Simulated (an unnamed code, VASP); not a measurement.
# Tl in VASP and in the unnamed code

The input INCAR:

```
SYSTEM = Tl
  PREC = Accurate
  ENCUT = 520
  EDIFF = 1E-6
  ISMEAR = 0
  SIGMA = 0.15
  LREAL = .FALSE.
  LASPH = .TRUE.
  NELM = 80
  ALGO = Fast
  ISIF = 2
  LWAVE = .FALSE.
  LCHARG = .FALSE.
  GGA = PE
  IVDW = 12
  NBANDS = 12
```

The input KPOINTS:

```
Automatic mesh
0
G
  20 20 20
  0 0 0
```

Contents of POSCAR:

```
Tl
1.0
   -1.7784612949      1.7784612949      2.3119996833
    1.7784612949     -1.7784612949      2.3119996833
    1.7784612949      1.7784612949     -2.3119996833
Tl
1
Direct
    0.0000000000      0.0000000000      0.0000000000
```

Input for the unnamed code:

```yaml
crystal:
  lattice:
    - [-1.7784612949, 1.7784612949, 2.3119996833]
    - [1.7784612949, -1.7784612949, 2.3119996833]
    - [1.7784612949, 1.7784612949, -2.3119996833]
  atoms:
    - { symbol: Tl, position: [0.0, 0.0, 0.0] }
basis:
  ecutwfc: 420
kpoints:
  mp_grid: { grid: [20, 20, 20] }
hamiltonian:
  xc: pbe
  dispersion: d3bj
scf:
  occupations: { method: gaussian, width: 0.15 }
output:
  forces: true
  stress: true
  eigenvalues: true
```

Alike in both runs: task single point; functional PBE; dispersion D3(BJ); k mesh 20 × 20 × 20; occupations gaussian, width 0.15 eV; no spin polarisation.

|  | VASP | unnamed code |
| --- | --- | --- |
| version | VASP 6.6.1 | unnamed code |
| potentials or method | VASP PAW PBE potentials, release 64 (Tl_d) | scalar-relativistic, plane waves, PAW |
| plane-wave cutoff (eV) | 520 | 420 |
| valence electrons in the cell | 13 | 13 |

```tsv
	VASP	unnamed code	unnamed code less VASP
gap on the k mesh at the Fermi level (eV)	none	none	-
pressure (GPa)	0.0	0.1	+0.05
traceless stress, the component that is largest in VASP (GPa)	0.17	0.17	+0.004
```

A gap of «none» marks a metal or a gap that the smearing closes.

Spin-orbit coupling is off throughout.
